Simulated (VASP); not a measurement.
# B2As3 (P-3m1) in VASP: single point with PBE

Aim: the single point of B2As3 with PBE.

Everything below comes from runs of VASP 6.6.1. Logs are shortened: lines on timing, memory, paths and dates and some standing lists are left out, and cuts for length are marked.

**1. The cell of the first run**

It takes space group P-3m1 (No. 164, trigonal). Conventional cell: a = 3.337 Å, b = 3.337 Å, c = 8.542 Å, α = 90.00°, β = 90.00°, γ = 120.00°. B (site symmetry 3m) has 3 As at 2.04 Å within 2.7 Å. Within 2.8 Å of As (site symmetry 3m) lie 3 B at 2.04 Å and 1 As at 2.77 Å. Within 3.7 Å of As (site symmetry -3m) lie 8 As at 2.77 to 3.34 Å and 6 B at 2.84 Å.

The cell was generated, and may not be a known phase.

**2. Single point, PBE**

Contents of INCAR:

```
SYSTEM = B2As3
PREC = Accurate ; ENCUT = 500
EDIFF = 1E-6 ; ISMEAR = 0
SIGMA = 0.2 ; LREAL = .FALSE.
LASPH = .TRUE. ; NELM = 120
ALGO = Normal ; ISIF = 2
LWAVE = .FALSE. ; LCHARG = .TRUE.
GGA = PE ; LELF = .TRUE.
LVHAR = .TRUE. ; NBANDS = 18
GGA_COMPAT = .FALSE.
```

Contents of KPOINTS:

```
regular mesh
0
G
  5 5 2
  0 0 0
```

Contents of POSCAR:

```
B2As3
1.0
    3.3367164781      0.0000000000      0.0000000000
   -1.6683582391      2.8896812353      0.0000000000
    0.0000000000      0.0000000000      8.5418826481
B As
2 3
Direct
    0.3333333333      0.6666666667      0.2559898105
    0.6666666667      0.3333333333      0.7440101895
    0.0000000000      0.0000000000      0.1757794501
    0.0000000000      0.0000000000      0.8242205499
    0.0000000000      0.0000000000      0.5000000000
```

Potentials or basis: VASP PAW PBE potentials, release 64 (B, As).

Command:

```bash
$ cat potpaw_PBE.64/B/POTCAR potpaw_PBE.64/As/POTCAR > POTCAR
$ mpirun -np 1 vasp_std > vasp.out
```

OUTCAR:

```text
SYSTEM = B2As3
   PREC = Accurate
   ENCUT = 500
   EDIFF = 1E-6
   ISMEAR = 0
   LREAL = .FALSE.
   LASPH = .TRUE.
   NELM = 120
   ISIF = 2
   GGA = PE

 ion  position               nearest neighbor table
   1  0.333  0.667  0.256-   3 2.04   3 2.04   3 2.04
   2  0.667  0.333  0.744-   4 2.04   4 2.04   4 2.04
   3  0.000  0.000  0.176-   1 2.04   1 2.04   1 2.04   5 2.77
   4  0.000  0.000  0.824-   2 2.04   2 2.04   2 2.04   5 2.77
   5  0.000  0.000  0.500-   3 2.77   4 2.77

  LATTYP: Found a hexagonal cell.
 ALAT       =     3.3367164781
 C/A-ratio  =     2.5599665732

  Lattice vectors:

 A1 = (   3.3367164781,   0.0000000000,   0.0000000000)
 A2 = (  -1.6683582391,   2.8896812353,   0.0000000000)
 A3 = (   0.0000000000,   0.0000000000,   8.5418826481)

Analysis of symmetry for initial positions (statically):
=====================================================================
 Subroutine PRICEL returns:
 Original cell was already a primitive cell.

 Routine SETGRP: Setting up the symmetry group for a
 hexagonal supercell.

 Subroutine GETGRP returns: Found 12 space group operations
 (whereof 12 operations were pure point group operations)
 out of a pool of 24 trial point group operations.

The static configuration has the point symmetry D_3d.

Analysis of symmetry for dynamics (positions and initial velocities):
=====================================================================
 Subroutine PRICEL returns:
 Original cell was already a primitive cell.

 Routine SETGRP: Setting up the symmetry group for a
 hexagonal supercell.

 Subroutine GETGRP returns: Found 12 space group operations
 (whereof 12 operations were pure point group operations)
 out of a pool of 24 trial point group operations.

The dynamic configuration has the point symmetry D_3d.

 Subroutine INISYM returns: Found 12 space group operations
 (whereof 12 operations are pure point group operations),
 and found     1 'primitive' translations

----------------------------------------------------------------------------------------

                                     Primitive cell

  volume of cell :      82.3612

  direct lattice vectors                    reciprocal lattice vectors
     3.336716478  0.000000000  0.000000000     0.299695826  0.173029466  0.000000000
    -1.668358239  2.889681235  0.000000000     0.000000000  0.346058931  0.000000000
     0.000000000  0.000000000  8.541882648     0.000000000  0.000000000  0.117070211

  length of vectors
     3.336716478  3.336716478  8.541882648     0.346058931  0.346058931  0.117070211

  position of ions in fractional coordinates (direct lattice)
     0.333333333  0.666666667  0.255989810
     0.666666667  0.333333333  0.744010190
     0.000000000  0.000000000  0.175779450
     0.000000000  0.000000000  0.824220550
     0.000000000  0.000000000  0.500000000

  ion indices of the primitive-cell ions
   primitive index   ion index
                 1           1
                 2           2
                 3           3
                 4           4
                 5           5

----------------------------------------------------------------------------------------

 KPOINTS: regular mesh

Automatic generation of k-mesh.
 Grid dimensions read from file:
 generate k-points for:    5    5    2

 Generating k-lattice:

  Cartesian coordinates                     Fractional coordinates (reciprocal lattice)
     0.059939165  0.034605893  0.000000000     0.200000000  0.000000000  0.000000000
     0.000000000  0.069211786  0.000000000     0.000000000  0.200000000  0.000000000
     0.000000000  0.000000000  0.058535105     0.000000000  0.000000000  0.500000000

  Length of vectors
     0.069211786  0.069211786  0.058535105

  Shift w.r.t. Gamma in fractional coordinates (k-lattice)
     0.000000000  0.000000000  0.000000000

 Subroutine IBZKPT returns following result:
 ===========================================

 Found     10 irreducible k-points:

 Following reciprocal coordinates:
            Coordinates               Weight
  0.000000  0.000000  0.000000      1.000000
  0.200000  0.000000  0.000000      6.000000
  0.400000 -0.000000  0.000000      6.000000
  0.200000  0.200000  0.000000      6.000000
  0.400000  0.200000  0.000000      6.000000
  0.000000  0.000000  0.500000      1.000000
  0.200000  0.000000  0.500000      6.000000
  0.400000 -0.000000  0.500000      6.000000
  0.200000  0.200000  0.500000      6.000000
  0.400000  0.200000  0.500000      6.000000
   k-points           NKPTS =     10   k-points in BZ     NKDIM =     10   number of bands    NBANDS=     18
   number of dos      NEDOS =    301   number of ions     NIONS =      5
   total plane-waves  NPLWV =  36864
   dimension x,y,z NGX =    24 NGY =   24 NGZ =   64
   dimension x,y,z NGXF=    48 NGYF=   48 NGZF=  128
   ions per type =               2   3
   NGX,Y,Z   is equivalent  to a cutoff of  11.96, 11.96, 12.46 a.u.
   NGXF,Y,Z  is equivalent  to a cutoff of  23.92, 23.92, 24.91 a.u.
 SYSTEM =  B2As3
   PREC   = accura    normal or accurate (medium, high low for compatibility)
   ISTART =      0    job   : 0-new  1-cont  2-samecut
   ICHARG =      2    charge: 1-file 2-atom 10-const
   ISPIN  =      1    spin polarized calculation?
   LNONCOLLINEAR =      F non collinear calculations
   LSORBIT =      F    spin-orbit coupling
   LASPH  =      T    aspherical Exc in radial PAW
   ENCUT  =  500.0 eV  36.75 Ry    6.06 a.u.   6.08  6.08 15.57*2*pi/ulx,y,z
   NELM   =    120;   NELMIN=  2; NELMDL= -5     # of ELM steps
   EDIFF  = 0.1E-05   stopping-criterion for ELM
   LREAL  =      F    real-space projection
   EDIFFG = 0.1E-04   stopping-criterion for IOM
   NSW    =      0    number of steps for IOM
   IBRION =     -1    ionic relax: 0-MD 1-quasi-New 2-CG
   NFREE  =      0    steps in history (QN), initial steepest desc. (CG)
   ISIF   =      2    stress and relaxation
   ISYM   =      2    0-nonsym 1-usesym 2-fastsym
   POTIM  = 0.5000    time-step for ionic-motion
   TEBEG  =    0.0;   TEEND  =   0.0 temperature during run
   PSTRESS=    0.0 pullay stress
   NELECT =      21.0000    total number of electrons
   NUPDOWN=      -1.0000    fix difference up-down
   EMIN   =  10.00;   EMAX   =-10.00  energy-range for DOS
   EFERMI =   0.00;   METHOD = LEGACY
   ISMEAR =     0;   SIGMA  =   0.20  broadening in eV -4-tet -1-fermi 0-gaus
   EFERMI_NEDOS =   21; number of points for ismear=-14 and -15
   IALGO  =     38    algorithm
   IMIX   =      4    mixing-type and parameters
     AMIX     =   0.40;   BMIX     =  1.00
     AMIX_MAG =   1.60;   BMIX_MAG =  1.00
  volume/ion in A,a.u.               =      16.47       111.16
  Fermi-wavevector in a.u.,A,eV,Ry     =   1.038103  1.961730 14.662416  1.077657
  Thomas-Fermi vector in A             =   2.172571
   LORBIT       =      0    0 simple, 1 ext, 2 COOP (PROOUT), +10 PAW based schemes
   GGA     = PE    functional components
   LHFCALC =     F    Hartree Fock is set to
   AEXX    =    0.0000 exact exchange contribution
   IVDW    =     0    specifies the selected vdW correction
   LEPSILON=     F    determine dielectric tensor
   LRPA    =     F    only Hartree local field effects (RPA)
 non-spin polarized calculation
 Gauss-broadening in eV      SIGMA  =   0.20
  energy-cutoff  :      500.00
  volume of cell :       82.36
 maximum number of plane-waves:      2110
   NGX = 13   NGY = 13   NGZ = 31

 number of electron      21.0000002 magnetization

 Free energy of the ion-electron system (eV)
  ---------------------------------------------------
  ext. energy  EPLUGINS =         0.00000000
  ---------------------------------------------------
  free energy    TOTEN  =       -24.41782825 eV

  energy without entropy =      -24.37924627  energy(sigma->0) =      -24.39853726

 E-fermi :   5.3240     XC(G=0): -10.1276

 val. band max:        5.3043282620   @ k =   0.2000   0.0000   0.5000
 cond. band min:       5.5061018750   @ k =   0.4000  -0.0000   0.0000
 fundamental gap:      0.2017736130
 Fermi energy:         5.3239548917

 k-point     1 :       0.0000    0.0000    0.0000
  band No.  band energies     occupation
      1      -9.7733      2.00000
      2      -8.9832      2.00000
      3      -6.6484      2.00000
      4      -0.4925      2.00000
      5       0.2023      2.00000
      6       3.9413      2.00000
[... 10 lines left out ...]
     17       9.4283      0.00000
     18       9.6056      0.00000

 k-point     2 :       0.2000    0.0000    0.0000
  band No.  band energies     occupation
      1      -9.1999      2.00000
      2      -8.4064      2.00000
      3      -6.0986      2.00000
      4       0.1026      2.00000
      5       0.3903      2.00000
      6       1.1231      2.00000
[... 10 lines left out ...]
     17      10.9837      0.00000
     18      11.4758      0.00000

 k-point     3 :       0.4000   -0.0000    0.0000
  band No.  band energies     occupation
      1      -7.7474      2.00000
      2      -6.9146      2.00000
      3      -4.7942      2.00000
      4      -2.8324      2.00000
      5      -2.3474      2.00000
      6       1.0417      2.00000
[... 10 lines left out ...]
     17      11.0242      0.00000
     18      11.5009      0.00000

 k-point     4 :       0.2000    0.2000    0.0000
  band No.  band energies     occupation
      1      -8.1501      2.00000
      2      -7.3363      2.00000
      3      -5.1352      2.00000
      4      -1.5450      2.00000
      5      -1.1207      2.00000
      6       0.8317      2.00000
[... 81 lines left out ...]
      4      -2.6383      2.00000
      5      -2.5725      2.00000
      6      -0.0009      2.00000
[... 10 lines left out ...]
     17      10.3529      0.00000
     18      11.6675      0.00000

 k-point     9 :       0.2000    0.2000    0.5000
  band No.  band energies     occupation
      1      -7.8455      2.00000
      2      -7.7950      2.00000
      3      -4.7734      2.00000
      4      -1.3880      2.00000
      5      -1.2959      2.00000
      6      -0.3438      2.00000
[... 10 lines left out ...]
     17      11.3598      0.00000
     18      11.5202      0.00000

 k-point    10 :       0.4000    0.2000    0.5000
  band No.  band energies     occupation
      1      -6.7404      2.00000
      2      -6.6362      2.00000
      3      -3.8269      2.00000
      4      -3.0950      2.00000
      5      -3.0858      2.00000
      6      -0.1395      2.00000
[... 10 lines left out ...]
     17      11.0154      0.00000
     18      11.0275      0.00000

------------------------ aborting loop because EDIFF is reached ----------------------------------------

  FORCE on cell =-STRESS in cart. coord.  units (eV):
  Direction    XX          YY          ZZ          XY          YZ          ZX
  --------------------------------------------------------------------------------------
  -------------------------------------------------------------------------------------
  Total        0.2348071      0.2348071      0.2225086     -0.0000000      0.0000000      0.0000000
  in kB        4.5677149      4.5677149      4.3284707     -0.0000000      0.0000000      0.0000000
  external PRESSURE =       4.4879668 kB  Pullay stress =       0.0000000 kB

 VOLUME and BASIS-vectors are now :
 -----------------------------------------------------------------------------
  energy-cutoff  :      500.00
  volume of cell :       82.36
      direct lattice vectors                 reciprocal lattice vectors
     3.336716478  0.000000000  0.000000000     0.299695826  0.173029466  0.000000000
    -1.668358239  2.889681235  0.000000000     0.000000000  0.346058931  0.000000000
     0.000000000  0.000000000  8.541882648     0.000000000  0.000000000  0.117070211

 POSITION                                       TOTAL-FORCE (eV/Angst)
 -----------------------------------------------------------------------------------
     -0.00000      1.92645      2.18663         0.000000     -0.000000      0.038755
      1.66836      0.96323      6.35525        -0.000000      0.000000     -0.038755
      0.00000      0.00000      1.50149         0.000000      0.000000     -0.055439
      0.00000      0.00000      7.04040        -0.000000      0.000000      0.055439
      0.00000      0.00000      4.27094         0.000000      0.000000     -0.000000
 -----------------------------------------------------------------------------------
    total drift:                               -0.000000     -0.000000      0.000000

  FREE ENERGIE OF THE ION-ELECTRON SYSTEM (eV)
  ---------------------------------------------------
  free  energy   TOTEN  =       -24.4178282525 eV

  energy  without entropy=      -24.3792462747  energy(sigma->0) =      -24.39853726
```

Run time: 15 s. Hardware: 1 thread of Intel Xeon (Emerald Rapids), shared host; peak memory 0.18 GiB.

Results:

```
Free energy            : -24.4178 eV
Pressure               : 0.4 GPa
Largest force          : 0.055 eV/Å
Band gap on the k mesh : zero (an odd number of electrons rules out a gap without spin polarisation)
```

Forces on the atoms (eV/Å):
```
B    0.000  0.000  0.039
B    0.000  0.000 -0.039
As   0.000  0.000 -0.055
As   0.000  0.000  0.055
As   0.000  0.000  0.000
```

Levels at points of the mesh, in eV from the Fermi level:
```tsv
k point	band 8	band 9	band 10	band 11	band 12	band 13
(0.00, 0.00, 0.00)	-1.12	-1.12	2.05	2.63	2.75	2.75
(0.00, 0.00, 0.50)	-1.24	-1.24	-0.92	2.76	2.76	3.25
```

Caveat: the k points lie up to 0.43 Å⁻¹ apart, too coarse for converged energies and pressures of a metal; an odd number of electrons without spin polarisation forces a metal; a magnetic or distorted state may lie lower.

The gap in the log of VASP goes by the Fermi energy; the results here count the filled bands.